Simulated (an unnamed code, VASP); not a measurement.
# Two plane-wave programs on Si2B2W

The input INCAR:

```
PREC = Accurate ; ENCUT = 520
EDIFF = 1E-6 ; ISMEAR = 0
SIGMA = 0.1 ; LREAL = F
LASPH = T ; NELM = 80
ALGO = Normal ; ISIF = 2
LWAVE = F ; LCHARG = T
GGA = PE ; LELF = T
LVHAR = T ; NBANDS = 22
```

Contents of KPOINTS:

```
regular mesh
0
Gamma
  6 6 4
```

The input POSCAR:

```
Si2B2W
1.0
    3.5898337700      0.0000000000      0.0000000000
    0.0000000000      3.5898337700      0.0000000000
    0.0000000000      0.0000000000      4.2240772400
Si B W
2 2 1
Direct
    0.5000000000      0.5000000000      0.3150837900
    0.0000000000      0.0000000000      0.1425015300
    0.5000000000      0.0000000000      0.8948658600
    0.0000000000      0.5000000000      0.8948658600
    0.0000000000      0.0000000000      0.6901149300
```

Input for the unnamed code:

```yaml
crystal:
  lattice:
    - [3.58983377, 0.0, 0.0]
    - [0.0, 3.58983377, 0.0]
    - [0.0, 0.0, 4.22407724]
  atoms:
    - { symbol: Si, position: [0.5, 0.5, 0.31508379] }
    - { symbol: Si, position: [0.0, 0.0, 0.14250153] }
    - { symbol: B, position: [0.5, 0.0, 0.89486586] }
    - { symbol: B, position: [0.0, 0.5, 0.89486586] }
    - { symbol: W, position: [0.0, 0.0, 0.69011493] }
basis:
  ecutwfc: 420
kpoints:
  mp_grid: { grid: [6, 6, 4] }
hamiltonian:
  xc: pbe
scf:
  occupations: { method: gaussian, width: 0.1 }
  lower_state_search: "off"
output:
  forces: true
  stress: true
  eigenvalues: true
```

Alike in both runs: task single point; functional PBE; k mesh 6 × 6 × 4; occupations gaussian, width 0.1 eV; no spin polarisation.

|  | VASP | unnamed code |
| --- | --- | --- |
| version | VASP 6.6.1 | unnamed code |
| potentials or method | VASP PAW PBE potentials, release 64 (Si, B, W_sv) | scalar-relativistic, plane waves, PAW |
| plane-wave cutoff (eV) | 520 | 420 |
| valence electrons in the cell | 28 | 28 |

The unnamed code gave:

| Quantity | Value |
| --- | --- |
| gap on the k mesh at the Fermi level (eV) | none |
| rms of the force components (eV/Å) | 5.664 |

**Question.** What did VASP give for the same quantities?

**Answer.** gap on the k mesh at the Fermi level (eV): none; rms of the force components (eV/Å): 5.707.

Atom by atom the forces differ by 0.043 eV/Å (rms over components). A gap of «none» marks a metal or a gap that the smearing closes. The functional is the same, so the differences come from potentials, cutoffs and numerics.

The k mesh is coarse, so the values compare programs but aren't converged. Spin-orbit coupling is off throughout.

Time and hardware:

- unnamed code: 5.6 s of wall time on 1 thread of an Arm Neoverse N1, started by `dft run input.yaml --threads 1 --pin off --max-ram 2560MiB --backend cpu --events-out ev --progress --plain --runs-dir out`.

Each run was timed once on a host shared with other jobs, which can slow it. A run may also have computed things that aren't shown. The unnamed code was a development build. These times show the scale of the cost.
